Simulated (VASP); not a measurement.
# Ru2Pt in VASP: further runs, part 2 of 2

VASP 6.6.1. Earlier steps stand in the parts before.

## 3. Single point, PBE

INCAR reads:

```
PREC = Accurate
ENCUT = 500
EDIFF = 1E-6
ISMEAR = 0
SIGMA = 0.2
LREAL = F
LASPH = T
NELM = 120
ALGO = Normal
ISIF = 2
LWAVE = F
LCHARG = F
GGA = PE
NBANDS = 47
GGA_COMPAT = F
```

KPOINTS reads:

```
regular mesh
0
Gamma
  8 6 4
```

POSCAR reads:

```
Ru2Pt
1.0
    2.7285487809     -0.0000718390      0.0001884078
   -0.0001166814      4.7220412128      0.0013420947
    0.0004633653      0.0019398966      6.7262115356
Ru Pt
4 2
Direct
    0.9999877172      0.3337005396      0.3467123724
    0.4999905124      0.8335476478      0.3466806340
    0.5000203914      0.1663883872      0.6533088245
    1.0000036571      0.6663824162      0.6533135386
    1.0000128270      0.0000032460     -0.0000032639
    0.4999848948      0.4999777632     -0.0000121057
```

Potentials or basis: VASP PAW PBE potentials, release 64 (Ru_pv, Pt).

Started as:

```
$ cat potpaw_PBE.64/Ru_pv/POTCAR potpaw_PBE.64/Pt/POTCAR > POTCAR
$ mpirun -np 1 vasp_std > vasp.out
```

OUTCAR:

```text
PREC = Accurate
   ENCUT = 500
   EDIFF = 1E-6
   ISMEAR = 0
   LREAL = F
   LASPH = T
   NELM = 120
   ISIF = 2
   GGA = PE

 ion  position               nearest neighbor table
   1  1.000  0.334  0.347-   4 2.59   3 2.60   3 2.60   2 2.73   2 2.73   2 2.73   2 2.73   6 2.81
                             6 2.81   5 2.82
   2  0.500  0.834  0.347-   3 2.59   4 2.60   4 2.60   1 2.73   1 2.73   1 2.73   1 2.73   5 2.81
                             5 2.81   6 2.81
   3  0.500  0.166  0.653-   2 2.59   1 2.60   1 2.60   4 2.73   4 2.73   4 2.73   4 2.73   5 2.81
                             5 2.81   6 2.81
   4  0.000  0.666  0.653-   1 2.59   2 2.60   2 2.60   3 2.73   3 2.73   3 2.73   3 2.73   6 2.81
                             6 2.81   5 2.81
   5  0.000  0.000  1.000-   6 2.73   6 2.73   6 2.73   6 2.73   3 2.81   2 2.81   3 2.81   2 2.81
                             4 2.81   1 2.82
   6  0.500  0.500  1.000-   5 2.73   5 2.73   5 2.73   5 2.73   4 2.81   1 2.81   4 2.81   1 2.81
                             3 2.81   2 2.81

  LATTYP: Found a triclinic cell.
 ALAT       =     5.4535620315
 B/A-ratio  =     2.1266183803
 C/A-ratio  =     0.5003241501
 COS(alpha) =     0.0000384505
 COS(beta)  =     0.5002799746
 COS(gamma) =     0.7053885847

  Lattice vectors:

 A1 = (   2.7284320995,   4.7219693738,   0.0015305025)
 A2 = (   0.0002300025,   9.4460223222,   6.7288957250)
 A3 = (   2.7285487809,  -0.0000718390,   0.0001884078)

Analysis of symmetry for initial positions (statically):
=====================================================================
 Subroutine PRICEL returns:
 Original cell was already a primitive cell.

 Routine SETGRP: Setting up the symmetry group for a
 triclinic supercell.

 Subroutine GETGRP returns: Found  1 space group operations
 (whereof  1 operations were pure point group operations)
 out of a pool of  2 trial point group operations.

The static configuration has the point symmetry C_1 .

[... 141 lines left out ...]
  volume/ion in A,a.u.               =      14.44        97.47
  Fermi-wavevector in a.u.,A,eV,Ry     =   1.566999  2.961199 33.408911  2.455486
  Thomas-Fermi vector in A             =   2.669244
   LORBIT       =      0    0 simple, 1 ext, 2 COOP (PROOUT), +10 PAW based schemes
   GGA     = PE    functional components
   LHFCALC =     F    Hartree Fock is set to
   AEXX    =    0.0000 exact exchange contribution
   IVDW    =     0    specifies the selected vdW correction
   LEPSILON=     F    determine dielectric tensor
   LRPA    =     F    only Hartree local field effects (RPA)
 non-spin polarized calculation
 Gauss-broadening in eV      SIGMA  =   0.20
  energy-cutoff  :      500.00
  volume of cell :       86.66
 maximum number of plane-waves:      2236
   NGX =  9   NGY = 17   NGZ = 25

 number of electron      75.9999999 magnetization

 Free energy of the ion-electron system (eV)
  ---------------------------------------------------
  ext. energy  EPLUGINS =         0.00000000
  ---------------------------------------------------
  free energy    TOTEN  =       -49.06372284 eV

  energy without entropy =      -48.94213002  energy(sigma->0) =      -49.00292643

 E-fermi :  11.9570     XC(G=0): -13.7316

 val. band max:       11.9498980775   @ k =  -0.0000   0.3333   0.2500
 cond. band min:      11.9602500526   @ k =  -0.2500   0.1667   0.5000
 fundamental gap:      0.0103519750
 Fermi energy:        11.9569964275

 k-point     1 :       0.0000    0.0000    0.0000
  band No.  band energies     occupation
      1     -31.4969      2.00000
      2     -31.4693      2.00000
      3     -31.4397      2.00000
      4     -31.0090      2.00000
      5     -30.9468      2.00000
      6     -30.8607      2.00000
[... 1189 lines left out ...]
     46      15.2546      0.00000
     47      16.0301      0.00000

 [... further k-points ...]

------------------------ aborting loop because EDIFF is reached ----------------------------------------

  FORCE on cell =-STRESS in cart. coord.  units (eV):
  Direction    XX          YY          ZZ          XY          YZ          ZX
  --------------------------------------------------------------------------------------
  -------------------------------------------------------------------------------------
  Total       -0.1926559     -0.2059860      0.0391786      0.0085446      0.0315469     -0.0137346
  in kB       -3.5617293     -3.8081707      0.7243157      0.1579685      0.5832244     -0.2539192
  external PRESSURE =      -2.2151947 kB  Pullay stress =       0.0000000 kB

 VOLUME and BASIS-vectors are now :
 -----------------------------------------------------------------------------
  energy-cutoff  :      500.00
  volume of cell :       86.66
      direct lattice vectors                 reciprocal lattice vectors
     2.728548781 -0.000071839  0.000188408     0.366495191  0.000009063 -0.000025250
    -0.000116681  4.722041213  0.001342095     0.000005580  0.211772841 -0.000061077
     0.000463365  0.001939897  6.726211536    -0.000010267 -0.000042256  0.148672114

 POSITION                                       TOTAL-FORCE (eV/Angst)
 -----------------------------------------------------------------------------------
      2.72864      1.57635      2.33270         0.001248      0.000177     -0.035427
      1.36431      3.93668      2.33306         0.001147      0.006783     -0.032402
      1.36461      0.78692      4.39461        -0.001380     -0.004423      0.032623
      0.00023      3.14795      4.39522        -0.001036     -0.002857      0.033519
      0.00050      0.00196      6.72619        -0.000347     -0.001046      0.000702
      1.36464      2.36282      6.72690         0.000368      0.001366      0.000984
 -----------------------------------------------------------------------------------
    total drift:                               -0.000000     -0.000002     -0.000023

  FREE ENERGIE OF THE ION-ELECTRON SYSTEM (eV)
  ---------------------------------------------------
  free  energy   TOTEN  =       -49.0637228409 eV

  energy  without entropy=      -48.9421300224  energy(sigma->0) =      -49.00292643
```

Wall time 12 min (1 thread of Oxide Virtual Turin-like, shared host); peak memory 0.37 GiB.

Results:

| Item | Value |
| --- | --- |
| Free energy | -49.0637 eV |
| Pressure | -0.2 GPa |
| Largest force | 0.035 eV/Å |
| Band gap on the k mesh | zero (bands 38 and 39 overlap by 2.18 eV) |

Forces on the atoms (eV/Å):
```
Ru   0.001  0.000 -0.035
Ru   0.001  0.007 -0.032
Ru  -0.001 -0.004  0.033
Ru  -0.001 -0.003  0.034
Pt   0.000 -0.001  0.001
Pt   0.000  0.001  0.001
```

Caveat: spin-orbit coupling is left out, which moves the levels of the heavy elements.

## 4. Relaxation of cell and atoms, PBE

INCAR reads:

```
SYSTEM = Ru2Pt
PREC = Accurate
ENCUT = 500
EDIFF = 1E-7
ISMEAR = -1
SIGMA = 0.15
LREAL = .FALSE.
LASPH = .TRUE.
NELM = 120
ALGO = Normal
ISIF = 3
LWAVE = .FALSE.
LCHARG = .FALSE.
GGA = PE
IBRION = 2
NSW = 80
EDIFFG = -0.001
GGA_COMPAT = .FALSE.
NELMIN = 4
```

KPOINTS reads:

```
regular mesh
0
G
  18 18 8
  0 0 0
```

POSCAR reads:

```
Ru2Pt
1.0
    2.7271040655      0.0000000000      0.0000000000
   -1.3635520328      2.3617413995      0.0000000000
    0.0000000000      0.0000000000      6.7269634084
Ru Pt
2 1
Direct
    0.3333333333      0.6666666667      0.3471691529
    0.6666666667      0.3333333333      0.6528308471
    0.0000000000      0.0000000000      0.0000000000
```

Potentials or basis: VASP PAW PBE potentials, release 64 (Ru_pv, Pt).

Started as:

```
$ cat potpaw_PBE.64/Ru_pv/POTCAR potpaw_PBE.64/Pt/POTCAR > POTCAR
$ mpirun -np 1 vasp_std > vasp.out
```

OUTCAR:

```text
SYSTEM = Ru2Pt
   PREC = Accurate
   ENCUT = 500
   EDIFF = 1E-7
   ISMEAR = -1
   LREAL = .FALSE.
   LASPH = .TRUE.
   NELM = 120
   ISIF = 3
   GGA = PE
   IBRION = 2
   NSW = 80
   EDIFFG = -0.001
   NELMIN = 4

 ion  position               nearest neighbor table
   1  0.333  0.667  0.347-   2 2.59   2 2.59   2 2.59   3 2.82   3 2.82   3 2.82
   2  0.667  0.333  0.653-   1 2.59   1 2.59   1 2.59   3 2.82   3 2.82   3 2.82
   3  0.000  0.000  0.000-   1 2.82   2 2.82   2 2.82   1 2.82   2 2.82   1 2.82

  LATTYP: Found a hexagonal cell.
 ALAT       =     2.7271040655
 C/A-ratio  =     2.4667057974

  Lattice vectors:

 A1 = (   2.7271040655,   0.0000000000,   0.0000000000)
 A2 = (  -1.3635520328,   2.3617413995,   0.0000000000)
 A3 = (   0.0000000000,   0.0000000000,   6.7269634084)
[... 369 lines left out ...]
  ---------------------------------------------------
  free energy    TOTEN  =       -24.61064437 eV

  energy without entropy =      -24.37137127  energy(sigma->0) =      -24.49100782

 E-fermi :  11.9216     XC(G=0): -13.7261

 val. band max:       11.9213311227   @ k =  -0.0556   0.2778   0.2500
 cond. band min:      11.9233757868   @ k =  -0.2222   0.5000   0.2500
 fundamental gap:      0.0020446641
 Fermi energy:        11.9215893503

 k-point     1 :       0.0000    0.0000    0.0000
  band No.  band energies     occupation
      1     -31.4799      2.00000
      2     -30.8117      2.00000
      3     -30.7578      2.00000
      4     -30.7578      2.00000
      5     -30.6440      2.00000
      6     -30.6440      2.00000
[... 613 lines left out ...]
     22      14.8510      0.00000
     23      16.3168      0.00000

 [... further k-points ...]

------------------------ aborting loop because EDIFF is reached ----------------------------------------

  FORCE on cell =-STRESS in cart. coord.  units (eV):
  Direction    XX          YY          ZZ          XY          YZ          ZX
  --------------------------------------------------------------------------------------
  -------------------------------------------------------------------------------------
  Total        0.0023194      0.0023194      0.0004639     -0.0000000      0.0000000      0.0000000
  in kB        0.0856715      0.0856715      0.0171345     -0.0000000      0.0000000      0.0000000
  external PRESSURE =       0.0628258 kB  Pullay stress =       0.0000000 kB
[... 18 lines left out ...]
  FREE ENERGIE OF THE ION-ELECTRON SYSTEM (eV)
  ---------------------------------------------------
  free  energy   TOTEN  =       -24.6106443697 eV

  energy  without entropy=      -24.3713712725  energy(sigma->0) =      -24.49100782

 reached required accuracy - stopping structural energy minimisation
```

OSZICAR:

```text
N       E                     dE             d eps       ncg     rms          rms(c)
DAV:   1     0.367648452061E+03    0.36765E+03   -0.22524E+04 12700   0.169E+03
DAV:   2    -0.170532679920E+02   -0.38470E+03   -0.37710E+03 14112   0.481E+02
DAV:   3    -0.266593577899E+02   -0.96061E+01   -0.94190E+01 14144   0.786E+01
[... 92 lines left out ...]
DAV:   2    -0.246106457125E+02    0.11430E-05   -0.14435E-05 13198   0.333E-02    0.880E-03
DAV:   3    -0.246106451698E+02    0.54265E-06   -0.97644E-06 13597   0.225E-02    0.679E-03
DAV:   4    -0.246106445597E+02    0.61008E-06   -0.17465E-06 13680   0.107E-02    0.122E-03
DAV:   5    -0.246106444089E+02    0.15080E-06   -0.61251E-08  6202   0.189E-03    0.315E-04
DAV:   6    -0.246106443697E+02    0.39210E-07   -0.75240E-09  6139   0.663E-04
  11 F= -.24610644E+02 E0= -.24491008E+02  d E =-.201822E-06
```

CONTCAR:

```text
Ru2Pt
   1.00000000000000
     2.7282597038648846   -0.0000000000000245   -0.0000000000000000
    -1.3641298519824845    2.3627422116816068    0.0000000000000000
    -0.0000000000000000    0.0000000000000000    6.7290731858797956
  Ru              Pt
     2     1
Direct
     0.3333333332999970    0.6666666667000030    0.3467017151271920
     0.6666666667000030    0.3333333332999970    0.6532982848728079
     0.0000000000000000    0.0000000000000000    0.0000000000000000

  0.00000000E+00  0.00000000E+00  0.00000000E+00
  0.00000000E+00  0.00000000E+00  0.00000000E+00
  0.00000000E+00  0.00000000E+00  0.00000000E+00
```

Run time: 31 min. Hardware: 1 thread of Oxide Virtual Turin-like, shared host; peak memory 0.32 GiB.

Results:

```yaml
Free_energy: -24.6106 eV
Relaxed_volume: 14.46 Å³/atom
Relaxed_cell: a = 2.728 Å, b = 2.728 Å, c = 6.729 Å, α = 90.00°, β = 90.00°, γ = 120.00°
Space_group_after_relaxing_to_0.1_Å: P-3m1 (No. 164)
Energy_gained_by_relaxing: 0.1 meV/atom
Ionic_steps: 11
Pressure_after_relaxing: 0.0 GPa
Band_gap_on_the_k_mesh: zero (bands 19 and 20 overlap by 2.94 eV)
```

Step by step:
```csv
step,energy change (eV),largest force (eV/Å),pressure (GPa),volume (Å³)
1,0.0000,0.0809,0.47,43.33
2,0.0007,0.0508,-1.39,43.59
3,-0.0002,0.0362,-0.16,43.41
4,-0.0003,0.0047,0.06,43.37
5,-0.0003,0.0018,0.03,43.37
6,-0.0003,0.0025,-0.03,43.38
7,-0.0003,0.0012,-0.01,43.38
8,-0.0003,0.0009,-0.01,43.38
9,-0.0003,0.0011,-0.01,43.38
10,-0.0003,0.0010,0.02,43.37
11,-0.0003,0.0001,0.01,43.38
```

Final structure:
```xyz
3
Lattice="2.7283 0.0000 0.0000 -1.3641 2.3627 0.0000 0.0000 0.0000 6.7291" Properties=species:S:1:pos:R:3 pbc="T T T"
Ru    0.0000    1.5752    2.3330
Ru    1.3641    0.7876    4.3961
Pt    0.0000    0.0000    0.0000
```

Caveat: spin-orbit coupling is left out, which moves the levels of the heavy elements.

## 5. Overview

```csv
task,cell,k mesh,smearing,gap on the mesh (eV),pressure (GPa),largest force (eV/Å)
single point,"a = 2.727, b = 4.723, c = 6.727 Å, 6 atoms, atomic positions A",8 × 6 × 4,gaussian 0.2 eV,none,0.0,0.11
single point,"a = 2.729, b = 4.722, c = 6.726 Å, 6 atoms, atomic positions B",8 × 6 × 4,gaussian 0.2 eV,none,-0.2,0.04
relaxation of cell and atoms,"relaxed from a = 2.727, b = 2.727, c = 6.727 Å, angles 90.0, 90.0, 120.0°, 3 atoms, atomic positions C",18 × 18 × 8,fermi-dirac 0.15 eV,none,0.0,-
```

Alike in all rows: level PBE; potentials or basis VASP PAW PBE potentials, release 64 (Ru_pv, Pt); no spin polarisation; cutoff (eV) 500.

Caveats: spin-orbit coupling is left out, which moves the levels of the heavy elements.

Total energies depend on the potentials used, so only differences within one code and one set of settings carry meaning.
